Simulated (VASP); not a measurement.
# PrGa2Sb3 (P-4m2) in VASP: further runs, part 3 of 3

VASP 6.6.1. Earlier steps stand in the parts before.

## (6) Relaxation of cell and atoms, PBE

This run uses another cell than the first one, of 26.39 Å³/atom.

File INCAR:

```
SYSTEM = PrGa2Sb3
ALGO     = Normal         ! electronic algorithm
EDIFF    = 1E-7           ! SCF threshold, eV
EDIFFG   = -0.01          ! ionic threshold
ENCUT    = 500            ! plane-wave cutoff, eV
GGA      = PE             ! functional
GGA_COMPAT= .FALSE.      
IBRION   = 2              ! ionic algorithm
ISIF     = 3              ! what is computed and relaxed
ISMEAR   = 0              ! smearing method
LASPH    = .TRUE.         ! aspherical terms in the spheres
LCHARG   = .FALSE.        ! write CHGCAR
LMAXMIX  = 6              ! l up to which the mixer works
LREAL    = .FALSE.        ! projectors in reciprocal space
LWAVE    = .FALSE.        ! write WAVECAR
NELM     = 200            ! most SCF steps
NELMIN   = 4            
NSW      = 100            ! ionic steps
PREC     = Accurate       ! precision mode
SIGMA    = 0.1            ! smearing width, eV
```

File KPOINTS:

```
k-points
0
G
  8 8 6
  0 0 0
```

File POSCAR:

```
PrGa2Sb3
1.0
    4.5392377969      0.0000000000      0.0000000000
    0.0000000000      4.5392377969      0.0000000000
    0.0000000000      0.0000000000      7.6845519633
Pr Ga Sb
1 2 3
Direct
    0.0000000000      0.0000000000      0.0000000000
    0.0000000000      0.5000000000      0.6847565005
    0.5000000000      0.0000000000      0.3152434995
    0.5000000000      0.5000000000      0.0000000000
    0.0000000000      0.5000000000      0.3241296549
    0.5000000000      0.0000000000      0.6758703451
```

Potentials or basis: VASP PAW PBE potentials, release 64 (Pr_3, Ga_d, Sb), 4f in core.

Run with:

```console
cat potpaw_PBE.64/Pr_3/POTCAR potpaw_PBE.64/Ga_d/POTCAR potpaw_PBE.64/Sb/POTCAR > POTCAR
mpirun -np 1 vasp_std > vasp.out
```

Run time: 24 min. Hardware: 1 thread of Intel Xeon Platinum 8259CL at 2.50GHz (Skylake/Cascade Lake), shared host; peak memory 0.46 GiB.

It converged, with:

* Free energy: -24.7846 eV
* Relaxed volume: 26.46 Å³/atom
* Relaxed cell: a = 4.516 Å, b = 4.516 Å, c = 7.786 Å, α = 90.00°, β = 90.00°, γ = 90.00°
* Space group after relaxing (to 0.1 Å): P-4m2 (No. 115)
* Energy gained by relaxing: 1.4 meV/atom
* Ionic steps: 11
* Pressure after relaxing: 0.0 GPa
* Largest force after relaxing: 0.004 eV/Å
* Band gap on the k mesh: zero (bands 26 and 27 overlap by 2.47 eV)

Forces on the atoms (eV/Å):
```
Pr   0.000  0.000  0.000
Ga   0.000  0.000  0.003
Ga   0.000  0.000 -0.003
Sb   0.000  0.000  0.000
Sb   0.000  0.000 -0.004
Sb   0.000  0.000  0.004
```

Step by step:
```tsv
step	energy change (eV)	largest force (eV/Å)	pressure (GPa)	volume (Å³)
1	0.0000	0.0751	0.23	158.34
2	-0.0066	0.0342	-0.11	159.19
3	-0.0070	0.0252	-0.22	159.49
4	-0.0078	0.0324	0.03	158.70
5	-0.0078	0.0322	0.02	158.74
6	-0.0079	0.0265	0.02	158.75
7	-0.0081	0.0140	0.00	158.80
8	-0.0080	0.0322	-0.02	158.89
9	-0.0081	0.0211	-0.01	158.84
10	-0.0082	0.0125	0.02	158.80
11	-0.0082	0.0040	0.04	158.77
```

Final structure:
```
Pr Ga Sb
1.0
     4.51567    0.00000    0.00000
     0.00000    4.51567    0.00000
     0.00000    0.00000    7.78612
Pr Ga Sb
1 2 3
Direct
  0.00000 0.00000 0.00000
  0.00000 0.50000 0.68340
  0.50000 0.00000 0.31660
  0.50000 0.50000 0.00000
  0.00000 0.50000 0.32252
  0.50000 0.00000 0.67748
```

Levels at points of the mesh, in eV from the Fermi level:
```csv
k point,band 22,band 23,band 24,band 25,band 26,band 27,band 28,band 29,band 30,band 31
"(0.00, 0.00, 0.00)",-2.01,-1.93,-1.60,-1.60,-0.71,0.00,0.00,1.53,2.47,2.80
"(0.50, 0.00, 0.00)",-0.96,-0.88,-0.82,-0.63,0.14,0.20,0.55,1.05,1.42,1.83
"(0.50, 0.50, 0.00)",-3.34,-3.12,-3.12,-2.31,1.36,1.36,1.95,1.95,2.06,2.53
"(0.00, 0.00, 0.50)",-2.49,-1.93,-1.93,0.26,0.55,0.87,0.87,1.53,1.57,1.79
"(0.50, 0.00, 0.50)",-2.84,-1.50,-1.09,-0.33,-0.10,0.43,1.07,1.15,1.49,2.48
"(0.50, 0.50, 0.50)",-3.20,-2.23,-2.23,-1.64,-1.11,-1.11,0.11,2.71,2.98,3.77
```

Caveat: spin-orbit coupling is left out, which moves the levels of the heavy elements; the 4f electrons are frozen in the core, so they carry no moment and show no levels. Spin polarisation is off, so any magnetic state and its effect on volume and gap are missing.

## (7) The runs side by side

| task | cell | k mesh | gap on the mesh (eV) | pressure (GPa) | relaxed volume (Å³/atom) | largest force (eV/Å) |
| --- | --- | --- | --- | --- | --- | --- |
| single point | a = 4.126, b = 4.126, c = 9.107 Å, 6 atoms, atomic positions A | 4 × 4 × 2 | none | 3.6 | - | 0.94 |
| single point | a = 4.539, b = 4.539, c = 7.685 Å, 6 atoms, atomic positions B | 4 × 4 × 2 | none | 0.0 | - | 0.01 |
| relaxation of cell and atoms | relaxed from a = 4.126, b = 4.126, c = 9.107 Å, 6 atoms, atomic positions A | 4 × 4 × 2 | none | -0.2 | 26.46 | 0.03 |
| single point | a = 4.515, b = 4.515, c = 7.790 Å, 6 atoms, atomic positions C | 8 × 8 × 6 | none | 0.0 | - | - |
| relaxation of cell and atoms | relaxed from a = 4.539, b = 4.539, c = 7.685 Å, 6 atoms, atomic positions B | 8 × 8 × 6 | none | 0.0 | 26.46 | - |

Alike in all rows: level PBE; potentials or basis VASP PAW PBE potentials, release 64 (Pr_3, Ga_d, Sb), 4f in core; no spin polarisation; cutoff (eV) 500; smearing gaussian 0.1 eV.

Caveats: some runs use coarse meshes; spin-orbit coupling is left out, which moves the levels of the heavy elements; the 4f electrons are frozen in the core, so they carry no moment and show no levels; a cell axis changed by over 15 % at a fixed basis, so the end point is rough (at least some runs).

Absolute energies hang on the potentials; compare differences alone.
